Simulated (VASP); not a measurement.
Here is a VASP 6.6.1 calculation.

The input INCAR:

```
PREC = Accurate
ENCUT = 400
EDIFF = 1E-6
ISMEAR = 1
SIGMA = 0.15
LREAL = F
LASPH = T
NELM = 120
ALGO = Normal
ISIF = 2
LWAVE = F
LCHARG = T
GGA = PS
LELF = T
LVHAR = T
NBANDS = 50
GGA_COMPAT = F
```

KPOINTS

```
Automatic mesh
0
Gamma
  5 2 2
```

The input POSCAR:

```
Zr5As4
1.0
   -0.0496860000     -0.0582890000      3.4024660000
    5.1735590000     -4.9436360000      1.7135210000
    5.3676200000      5.0880120000     -1.8554610000
Zr As
5 4
Direct
    0.9411089416     -0.0030616961      0.9950588537
    0.3573656863      0.9405923020      0.6618760833
    0.2103069230      0.3364323624      0.9291648130
    0.6648014685      0.0859513831      0.3467240181
    0.7351620880      0.6803950483      0.0846399965
    0.2712500960      0.7856646542      0.3451972922
    0.1227480546      0.6323857454      0.7436450225
    0.6457592634      0.2479081917      0.6435903694
    0.9344608240      0.3236826251      0.2200208775
```

Potentials or basis: VASP PAW PBE potentials, release 64 (Zr_sv, As).

Command:

```console
$ cat potpaw_PBE.64/Zr_sv/POTCAR potpaw_PBE.64/As/POTCAR > POTCAR
$ mpirun -np 1 vasp_std > vasp.out
```

**Question.** Estimate the pressure.

**Answer.** 9.3 GPa.

**Question.** What does it give for the largest force?

**Answer.** 2.176 eV/Å.

Forces on the atoms (eV/Å):
```
Zr   0.307 -0.497  1.340
Zr   0.545  1.424 -0.551
Zr  -0.882  0.288  0.908
Zr  -1.593  0.143 -1.475
Zr  -0.841 -0.042 -1.052
As  -0.316 -0.127  0.975
As   1.896 -0.645 -0.129
As   0.718  1.140  0.045
As   0.166 -1.683 -0.063
```

Caveat: the k points lie up to 0.44 Å⁻¹ apart; the PAW data sets were made with another functional, which shifts forces and pressure a little.

The PBEsol single point behind this (9 atoms in its input) needed 93 s of wall time on one MPI rank of Intel Xeon 6975P-C. The host was shared with other jobs.
